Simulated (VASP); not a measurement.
Cm2Si: single point with PBEsol

Crystal: Cm2Si.

```
Cm Si
1.0
     0.00000    3.45322    3.45322
     3.45322    0.00000    3.45322
     3.45322    3.45322    0.00000
Cm Si
2 1
Direct
  0.25000 0.25000 0.25000
  0.75000 0.75000 0.75000
  0.00000 0.00000 0.00000
```

```json
{
 "Program": "VASP 6.6.1",
 "Task": "single point",
 "Functional": "PBEsol",
 "Potentials or basis": "VASP PAW PBE potentials, release 64 (Cm, Si)",
 "Cutoff": "520 eV",
 "k mesh": "8 × 8 × 8",
 "Occupations": "gaussian, width 0.05 eV",
 "Spin": "collinear spin",
 "Starting moments": "[7.53, 7.53, 0.0] μB",
 "Dipole correction": "no",
 "Further INCAR settings": "ALGO = Fast; EDIFF = 1e-06; NBANDS = 31"
}
```

- Pressure: -2.7 GPa
- Net moment: 15.02 μB per cell
- Site moments: Cm +6.98; Si -0.07 μB
- Valence electrons inside the program's atomic spheres: Cm 16.20; Si 1.69

Levels at points of the mesh, in eV from the Fermi level:
Spin up:
```
           k point  band 24  band 25  band 26  band 27  band 28  band 29  band 30  band 31
(0.00, 0.00, 0.00)    -2.53    -2.53    -2.53    -1.44    -1.44     0.85     4.92     4.92
(0.50, 0.00, 0.00)    -2.76    -1.49    -1.49     0.66     0.66     1.02     1.19     2.06
(0.50, 0.50, 0.00)    -2.55    -1.30    -1.12    -0.63    -0.63    -0.47     2.47     2.48
```
Spin down:
| k point | band 10 | band 11 | band 12 | band 13 | band 14 | band 15 | band 16 | band 17 |
| --- | --- | --- | --- | --- | --- | --- | --- | --- |
| (0.00, 0.00, 0.00) | -2.48 | -2.48 | -2.48 | -0.39 | 0.04 | 0.04 | 0.85 | 0.85 |
| (0.50, 0.00, 0.00) | -2.66 | -1.59 | -1.59 | 0.32 | 0.43 | 0.43 | 0.43 | 0.82 |
| (0.50, 0.50, 0.00) | -3.75 | -0.78 | -0.78 | -0.34 | 0.09 | 0.40 | 0.83 | 0.86 |

Run time: 4.7 min on 1 thread of AMD EPYC 9R45 (Zen 5), with other jobs on the host, peak memory 0.31 GiB.

Caveat: the magnetic or orbital state may not be the lowest; the PAW data sets were made with another functional, which shifts forces and pressure a little; spin-orbit coupling is left out, which moves the levels of the heavy elements.
